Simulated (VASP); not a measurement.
# BiSbS4 (R-3m) in VASP: further runs

The runs below take BiSbS4 through relaxation of cell and atoms, single point, with PBE.

All numbers are computed with VASP 6.6.1; they aren't measurements. Logs are shortened: lines on timing, memory, paths and dates and some standing lists are left out, and cuts for length are marked.

## (1) The cell of the first run

The structure is trigonal, space group R-3m (No. 166). The conventional cell has a = 4.617 Å, b = 4.617 Å, c = 22.669 Å, α = 90.00°, β = 90.00°, γ = 120.00°. Within 3.8 Å of Sb (site symmetry -3m) lie 8 S at 2.85 to 2.90 Å. Bi (site symmetry -3m) has 8 S at 2.76 to 2.81 Å within 3.6 Å. S (site symmetry 3m) has 3 Bi at 2.81 Å and 1 Sb at 2.90 Å and 6 S at 3.20 to 3.26 Å within 3.7 Å. S (site symmetry 3m) has 1 Bi at 2.76 Å and 3 Sb at 2.85 Å and 6 S at 3.26 to 3.36 Å within 3.6 Å.

The cell was generated, and may not be a known phase.

## (2) Relaxation of cell and atoms, PBE

File INCAR:

```
SYSTEM = BiSbS4
PREC = Accurate ; ENCUT = 500
EDIFF = 1E-7 ; ISMEAR = 0
SIGMA = 0.15 ; LREAL = .FALSE.
LASPH = .TRUE. ; NELM = 120
ALGO = Normal ; ISIF = 3
LWAVE = .FALSE. ; LCHARG = .FALSE.
GGA = PE ; IBRION = 2
NSW = 36 ; EDIFFG = -0.08
GGA_COMPAT = .FALSE. ; NELMIN = 4
```

File KPOINTS:

```
regular mesh
0
G
  3 3 3
  0 0 0
```

File POSCAR:

```
BiSbS4
1.0
    2.3087440400      1.3329539900      7.5564244700
   -2.3087440400      1.3329539900      7.5564244700
    0.0000000000     -2.6659079900      7.5564244700
Sb Bi S
1 1 4
Direct
    0.5000000000      0.5000000000      0.5000000000
    0.0000000000      0.0000000000      0.0000000000
    0.3721972400      0.3721972400      0.3721972400
    0.8783423300      0.8783423300      0.8783423300
    0.1216576700      0.1216576700      0.1216576700
    0.6278027600      0.6278027600      0.6278027600
```

Potentials or basis: VASP PAW PBE potentials, release 64 (Sb, Bi_d, S).

Launch:

```
$ cat potpaw_PBE.64/Sb/POTCAR potpaw_PBE.64/Bi_d/POTCAR potpaw_PBE.64/S/POTCAR > POTCAR
$ mpirun -np 1 vasp_std > vasp.out
```

OUTCAR:

```text
SYSTEM = BiSbS4
   PREC = Accurate
   ENCUT = 500
   EDIFF = 1E-7
   ISMEAR = 0
   LREAL = .FALSE.
   LASPH = .TRUE.
   NELM = 120
   ISIF = 3
   GGA = PE
   IBRION = 2
   NSW = 36
   EDIFFG = -0.08
   NELMIN = 4

 ion  position               nearest neighbor table
   1  0.500  0.500  0.500-   5 2.85   4 2.85   5 2.85   5 2.85   4 2.85   4 2.85   6 2.90   3 2.90

   2  0.000  0.000  0.000-   4 2.76   5 2.76   6 2.81   3 2.81   6 2.81   6 2.81   3 2.81   3 2.81

   3  0.372  0.372  0.372-   2 2.81   2 2.81   2 2.81   1 2.90
   4  0.878  0.878  0.878-   2 2.76   1 2.85   1 2.85   1 2.85
   5  0.122  0.122  0.122-   2 2.76   1 2.85   1 2.85   1 2.85
   6  0.628  0.628  0.628-   2 2.81   2 2.81   2 2.81   1 2.90

  LATTYP: Found a trigonal (rhomboedric) cell.
 ALAT       =     8.0129031039
 COS(alpha) =     0.8339641812

  Lattice vectors:

 A1 = (   2.3087440400,   1.3329539900,   7.5564244700)
 A2 = (  -2.3087440400,   1.3329539900,   7.5564244700)
 A3 = (   0.0000000000,  -2.6659079900,   7.5564244700)

Analysis of symmetry for initial positions (statically):
=====================================================================
 Subroutine PRICEL returns:
 Original cell was already a primitive cell.

 Routine SETGRP: Setting up the symmetry group for a
 trigonal (rhombohedral) supercell.

 Subroutine GETGRP returns: Found 12 space group operations
 (whereof 12 operations were pure point group operations)
 out of a pool of 12 trial point group operations.

The static configuration has the point symmetry D_3d.

Analysis of symmetry for dynamics (positions and initial velocities):
=====================================================================
 Subroutine PRICEL returns:
 Original cell was already a primitive cell.

 Routine SETGRP: Setting up the symmetry group for a
 trigonal (rhombohedral) supercell.

 Subroutine GETGRP returns: Found 12 space group operations
 (whereof 12 operations were pure point group operations)
 out of a pool of 12 trial point group operations.

The dynamic configuration has the point symmetry D_3d.

 Subroutine INISYM returns: Found 12 space group operations
 (whereof 12 operations are pure point group operations),
 and found     1 'primitive' translations

----------------------------------------------------------------------------------------

[... 82 lines left out ...]
   LREAL  =      F    real-space projection
   EDIFFG = -.8E-01   stopping-criterion for IOM
   NSW    =     36    number of steps for IOM
   IBRION =      2    ionic relax: 0-MD 1-quasi-New 2-CG
   NFREE  =      1    steps in history (QN), initial steepest desc. (CG)
   ISIF   =      3    stress and relaxation
   ISYM   =      2    0-nonsym 1-usesym 2-fastsym
   POTIM  = 0.5000    time-step for ionic-motion
   TEBEG  =    0.0;   TEEND  =   0.0 temperature during run
   PSTRESS=    0.0 pullay stress
   NELECT =      44.0000    total number of electrons
   NUPDOWN=      -1.0000    fix difference up-down
   EMIN   =  10.00;   EMAX   =-10.00  energy-range for DOS
   EFERMI =   0.00;   METHOD = LEGACY
   ISMEAR =     0;   SIGMA  =   0.15  broadening in eV -4-tet -1-fermi 0-gaus
   EFERMI_NEDOS =   21; number of points for ismear=-14 and -15
   IALGO  =     38    algorithm
   IMIX   =      4    mixing-type and parameters
     AMIX     =   0.40;   BMIX     =  1.00
     AMIX_MAG =   1.60;   BMIX_MAG =  1.00
  volume/ion in A,a.u.               =      23.25       156.93
  Fermi-wavevector in a.u.,A,eV,Ry     =   1.114310  2.105741 16.894188  1.241688
  Thomas-Fermi vector in A             =   2.250904
   LORBIT       =      0    0 simple, 1 ext, 2 COOP (PROOUT), +10 PAW based schemes
   GGA     = PE    functional components
   LHFCALC =     F    Hartree Fock is set to
   AEXX    =    0.0000 exact exchange contribution
   IVDW    =     0    specifies the selected vdW correction
   LEPSILON=     F    determine dielectric tensor
   LRPA    =     F    only Hartree local field effects (RPA)
 conjugate gradient relaxation of ions
 non-spin polarized calculation
 Gauss-broadening in eV      SIGMA  =   0.15
  energy-cutoff  :      500.00
  volume of cell :      139.53
 maximum number of plane-waves:      3579
 NGX is ok and might be reduce to    60

--------------------------------------- Ionic step        1  -------------------------------------------

 number of electron      44.0000002 magnetization

 Free energy of the ion-electron system (eV)
  ---------------------------------------------------
  ext. energy  EPLUGINS =         0.00000000
  ---------------------------------------------------
  free energy    TOTEN  =       -23.32839045 eV

  energy without entropy =      -23.27179119  energy(sigma->0) =      -23.30009082

------------------------ aborting loop because EDIFF is reached ----------------------------------------

  FORCE on cell =-STRESS in cart. coord.  units (eV):
  Direction    XX          YY          ZZ          XY          YZ          ZX
  --------------------------------------------------------------------------------------
  -------------------------------------------------------------------------------------
  Total        3.1547721      3.1547721      4.0593092      0.0000000     -0.0000000      0.0000000
  in kB       36.2259702     36.2259702     46.6126902      0.0000000     -0.0000000      0.0000000
  external PRESSURE =      39.6882102 kB  Pullay stress =       0.0000000 kB
[... 101 lines left out ...]
  FREE ENERGIE OF THE ION-ELECTRON SYSTEM (eV)
  ---------------------------------------------------
  free  energy   TOTEN  =       -23.4791542444 eV

  energy  without entropy=      -23.4163145949  energy(sigma->0) =      -23.44773442

[... ionic steps 4 to 7 ...]

--------------------------------------- Ionic step        8  -------------------------------------------

 number of electron      43.9999998 magnetization

------------------------ aborting loop because EDIFF is reached ----------------------------------------
[... 75 lines left out ...]
--------------------------------------- Ionic step       10  -------------------------------------------

 number of electron      43.9999998 magnetization

 Free energy of the ion-electron system (eV)
  ---------------------------------------------------
  ext. energy  EPLUGINS =         0.00000000
  ---------------------------------------------------
  free energy    TOTEN  =       -23.63095703 eV

  energy without entropy =      -23.56697902  energy(sigma->0) =      -23.59896803

 E-fermi :   5.0108     XC(G=0):  -9.4904

 val. band max:        4.8416357510   @ k =  -0.3333   0.3333   0.0000
 cond. band min:       5.0134093636   @ k =  -0.3333   0.3333   0.3333
 fundamental gap:      0.1717736126
 Fermi energy:         5.0107572066

 k-point     1 :       0.0000    0.0000    0.0000
  band No.  band energies     occupation
      1     -17.8554      2.00000
      2     -17.8481      2.00000
      3     -17.8481      2.00000
      4     -17.8456      2.00000
      5     -17.8456      2.00000
      6      -9.0725      2.00000
[... 196 lines left out ...]
  FREE ENERGIE OF THE ION-ELECTRON SYSTEM (eV)
  ---------------------------------------------------
  free  energy   TOTEN  =       -23.6309570329 eV

  energy  without entropy=      -23.5669790245  energy(sigma->0) =      -23.59896803

 reached required accuracy - stopping structural energy minimisation
```

CONTCAR:

```text
BiSbS4
   1.00000000000000
     2.3269825409127209    1.3434839932928941    7.7945714875130916
    -2.3269825409127209    1.3434839932928941    7.7945714875130916
     0.0000000000000000   -2.6869679969627946    7.7945714875663823
  Sb              Bi              S
     1     1     4
Direct
     0.5000000000000000    0.5000000000000000    0.5000000000000000
     0.0000000000000000    0.0000000000000000    0.0000000000000000
     0.3809010575887067    0.3809010575887067    0.3809010575884327
     0.8720249846050899    0.8720249846050899    0.8720249846053081
     0.1279750153949101    0.1279750153949101    0.1279750153946920
     0.6190989424112933    0.6190989424112933    0.6190989424115670

  0.00000000E+00  0.00000000E+00  0.00000000E+00
  0.00000000E+00  0.00000000E+00  0.00000000E+00
  0.00000000E+00  0.00000000E+00  0.00000000E+00
  0.00000000E+00  0.00000000E+00  0.00000000E+00
  0.00000000E+00  0.00000000E+00  0.00000000E+00
  0.00000000E+00  0.00000000E+00  0.00000000E+00
```

Run time: 8.3 min. Hardware: 1 thread of Intel Xeon 8481C, shared host; peak memory 0.54 GiB.

Results:

```
Free energy                           : -23.6310 eV
Relaxed volume                        : 24.37 Å³/atom
Relaxed cell                          : a = 8.245 Å, b = 8.245 Å, c = 8.245 Å, α = 32.79°, β = 32.79°, γ = 32.79°
Space group after relaxing (to 0.1 Å) : R-3m (No. 166)
Energy gained by relaxing             : 50.4 meV/atom
Ionic steps                           : 10
Pressure after relaxing               : 0.0 GPa
Largest force after relaxing          : 0.038 eV/Å
Band gap on the k mesh                : zero (bands 22 and 23 overlap by 0.03 eV)
```

Forces in eV/Å, atoms in the order of the input:
```
Sb   0.000  0.000  0.000
Bi   0.000  0.000  0.000
S    0.000  0.000  0.020
S    0.000  0.000  0.038
S    0.000  0.000 -0.038
S    0.000  0.000 -0.020
```

The path:
```csv
step,energy change (eV),largest force (eV/Å),pressure (GPa),volume (Å³)
1,0.0000,0.6753,3.97,139.53
2,-0.1452,0.4860,-1.53,151.48
3,-0.1508,0.5183,-0.74,149.41
4,-0.1956,0.4776,-0.59,148.64
5,-0.2843,0.2746,0.01,146.35
6,-0.2020,0.5485,2.04,141.80
7,-0.2995,0.1197,0.42,145.17
8,-0.2998,0.0923,0.49,144.99
9,-0.2992,0.0575,-0.60,147.58
10,-0.3026,0.0380,-0.04,146.21
```

Final structure:
```
CELL_PARAMETERS angstrom
2.32698 1.34348 7.79457
-2.32698 1.34348 7.79457
0.00000 -2.68697 7.79457
ATOMIC_POSITIONS crystal
Sb 0.50000 0.50000 0.50000
Bi 0.00000 0.00000 0.00000
S 0.38090 0.38090 0.38090
S 0.87203 0.87203 0.87203
S 0.12798 0.12798 0.12798
S 0.61910 0.61910 0.61910
```

Caveat: the k points lie up to 0.53 Å⁻¹ apart in the final cell; spin-orbit coupling is left out, which moves the levels of the heavy elements; the relaxation stopped at a loose force limit of 0.08 eV/Å, so its end isn't a converged minimum.

## (3) Single point, PBE

This run uses another cell than the first one, of 24.45 Å³/atom.

File INCAR:

```
ALGO = Normal
EDIFF = 1E-6
ENCUT = 500
GGA = PE
GGA_COMPAT = False
ISIF = 2
ISMEAR = 0
LASPH = True
LCHARG = False
LREAL = False
LWAVE = False
NBANDS = 31
NELM = 120
PREC = Accurate
SIGMA = 0.15
```

File KPOINTS:

```
k-points
0
Gamma
  3 3 3
```

File POSCAR:

```
BiSbS4
1.0
    2.3369461928      1.3492365118      7.7534776991
   -2.3369461928      1.3492365118      7.7534776991
    0.0000000000     -2.6984730288      7.7534776982
Sb Bi S
1 1 4
Direct
    0.5000000000      0.5000000000      0.5000000000
    0.0000000000      0.0000000000      0.0000000000
    0.3807554715      0.3807554715      0.3807554715
    0.8715057142      0.8715057142      0.8715057142
    0.1284942858      0.1284942858      0.1284942858
    0.6192445285      0.6192445285      0.6192445285
```

Potentials or basis: VASP PAW PBE potentials, release 64 (Sb, Bi_d, S).

Launch:

```
$ cat potpaw_PBE.64/Sb/POTCAR potpaw_PBE.64/Bi_d/POTCAR potpaw_PBE.64/S/POTCAR > POTCAR
$ mpirun -np 1 vasp_std > vasp.out
```

OUTCAR:

```text
EDIFF = 1E-6
   ENCUT = 500
   GGA = PE
   ISIF = 2
   ISMEAR = 0
   LASPH = True
   LREAL = False
   NELM = 120
   PREC = Accurate

 ion  position               nearest neighbor table
   1  0.500  0.500  0.500-   3 2.77   6 2.77   5 2.84   5 2.84   4 2.84   4 2.84   5 2.84   4 2.84

   2  0.000  0.000  0.000-   6 2.92   6 2.92   3 2.92   3 2.92   6 2.92   3 2.92   5 2.99   4 2.99

   3  0.381  0.381  0.381-   1 2.77   2 2.92   2 2.92   2 2.92
   4  0.872  0.872  0.872-   1 2.84   1 2.84   1 2.84   2 2.99
   5  0.128  0.128  0.128-   1 2.84   1 2.84   1 2.84   2 2.99
   6  0.619  0.619  0.619-   1 2.77   2 2.92   2 2.92   2 2.92

  LATTYP: Found a trigonal (rhomboedric) cell.
 ALAT       =     8.2096390361
 COS(alpha) =     0.8379387079

  Lattice vectors:

 A1 = (   2.3369461928,   1.3492365118,   7.7534776991)
 A2 = (  -2.3369461928,   1.3492365118,   7.7534776991)
 A3 = (   0.0000000000,  -2.6984730288,   7.7534776982)

Analysis of symmetry for initial positions (statically):
=====================================================================
 Subroutine PRICEL returns:
 Original cell was already a primitive cell.

 Routine SETGRP: Setting up the symmetry group for a
 trigonal (rhombohedral) supercell.

 Subroutine GETGRP returns: Found 12 space group operations
 (whereof 12 operations were pure point group operations)
 out of a pool of 12 trial point group operations.

The static configuration has the point symmetry D_3d.

Analysis of symmetry for dynamics (positions and initial velocities):
=====================================================================
 Subroutine PRICEL returns:
 Original cell was already a primitive cell.

 Routine SETGRP: Setting up the symmetry group for a
 trigonal (rhombohedral) supercell.
[... 111 lines left out ...]
   IALGO  =     38    algorithm
   IMIX   =      4    mixing-type and parameters
     AMIX     =   0.40;   BMIX     =  1.00
     AMIX_MAG =   1.60;   BMIX_MAG =  1.00
  volume/ion in A,a.u.               =      24.45       164.98
  Fermi-wavevector in a.u.,A,eV,Ry     =   1.095883  2.070919 16.340047  1.200960
  Thomas-Fermi vector in A             =   2.232215
   LORBIT       =      0    0 simple, 1 ext, 2 COOP (PROOUT), +10 PAW based schemes
   GGA     = PE    functional components
   LHFCALC =     F    Hartree Fock is set to
   AEXX    =    0.0000 exact exchange contribution
   IVDW    =     0    specifies the selected vdW correction
   LEPSILON=     F    determine dielectric tensor
   LRPA    =     F    only Hartree local field effects (RPA)
 non-spin polarized calculation
 Gauss-broadening in eV      SIGMA  =   0.15
  energy-cutoff  :      500.00
  volume of cell :      146.68
 maximum number of plane-waves:      3766
   NGX = 29   NGY = 29   NGZ = 29

 number of electron      43.9999997 magnetization

 Free energy of the ion-electron system (eV)
  ---------------------------------------------------
  ext. energy  EPLUGINS =         0.00000000
  ---------------------------------------------------
  free energy    TOTEN  =       -23.63192415 eV

  energy without entropy =      -23.56673755  energy(sigma->0) =      -23.59933085

 E-fermi :   4.9736     XC(G=0):  -9.4751

 val. band max:        4.8160696811   @ k =  -0.3333   0.3333   0.0000
 cond. band min:       4.9781946246   @ k =  -0.3333   0.3333   0.3333
 fundamental gap:      0.1621249435
 Fermi energy:         4.9736144295

 k-point     1 :       0.0000    0.0000    0.0000
  band No.  band energies     occupation
      1     -17.8988      2.00000
      2     -17.8920      2.00000
      3     -17.8920      2.00000
      4     -17.8902      2.00000
      5     -17.8902      2.00000
      6      -9.0866      2.00000
[... 193 lines left out ...]
     30      11.3723      0.00000
     31      12.2651      0.00000

------------------------ aborting loop because EDIFF is reached ----------------------------------------

  FORCE on cell =-STRESS in cart. coord.  units (eV):
  Direction    XX          YY          ZZ          XY          YZ          ZX
  --------------------------------------------------------------------------------------
  -------------------------------------------------------------------------------------
  Total       -0.2617641     -0.2617641     -0.0998665      0.0000000     -0.0000000      0.0000000
  in kB       -2.8591439     -2.8591439     -1.0908016      0.0000000     -0.0000000      0.0000000
  external PRESSURE =      -2.2696965 kB  Pullay stress =       0.0000000 kB

 VOLUME and BASIS-vectors are now :
 -----------------------------------------------------------------------------
  energy-cutoff  :      500.00
  volume of cell :      146.68
      direct lattice vectors                 reciprocal lattice vectors
     2.336946193  1.349236512  7.753477699     0.213954434  0.123526650  0.042991461
    -2.336946193  1.349236512  7.753477699    -0.213954434  0.123526650  0.042991461
     0.000000000 -2.698473029  7.753477698     0.000000000 -0.247053300  0.042991461

 POSITION                                       TOTAL-FORCE (eV/Angst)
 -----------------------------------------------------------------------------------
      0.00000     -0.00000     11.63022         0.000000      0.000000      0.000000
      0.00000      0.00000      0.00000        -0.000000      0.000000     -0.000000
      0.00000     -0.00000      8.85654        -0.000000      0.000000     -0.008807
      0.00000     -0.00000     20.27160        -0.000000     -0.000000      0.012081
      0.00000     -0.00000      2.98883        -0.000000      0.000000     -0.012081
      0.00000     -0.00000     14.40390        -0.000000     -0.000000      0.008807
 -----------------------------------------------------------------------------------
    total drift:                               -0.000000     -0.000000     -0.000000

  FREE ENERGIE OF THE ION-ELECTRON SYSTEM (eV)
  ---------------------------------------------------
  free  energy   TOTEN  =       -23.6319241485 eV

  energy  without entropy=      -23.5667375532  energy(sigma->0) =      -23.59933085
```

It took 69 s on 1 thread of Intel Xeon 8481C, shared host; peak memory 0.45 GiB.

Results:

* Free energy: -23.6319 eV
* Pressure: -0.2 GPa
* Largest force: 0.012 eV/Å
* Band gap on the k mesh: zero (bands 22 and 23 overlap by 0.02 eV)

Forces in eV/Å, atoms in the order of the input:
```
Sb   0.000  0.000  0.000
Bi   0.000  0.000  0.000
S    0.000  0.000 -0.009
S    0.000  0.000  0.012
S    0.000  0.000 -0.012
S    0.000  0.000  0.009
```

Stress tensor (GPa, compression positive):
```
-0.29  0.00  0.00
 0.00 -0.29  0.00
 0.00  0.00 -0.11
```

Caveat: the k points lie up to 0.53 Å⁻¹ apart; spin-orbit coupling is left out, which moves the levels of the heavy elements.

The gap in the log of VASP goes by the Fermi energy; the results here count the filled bands.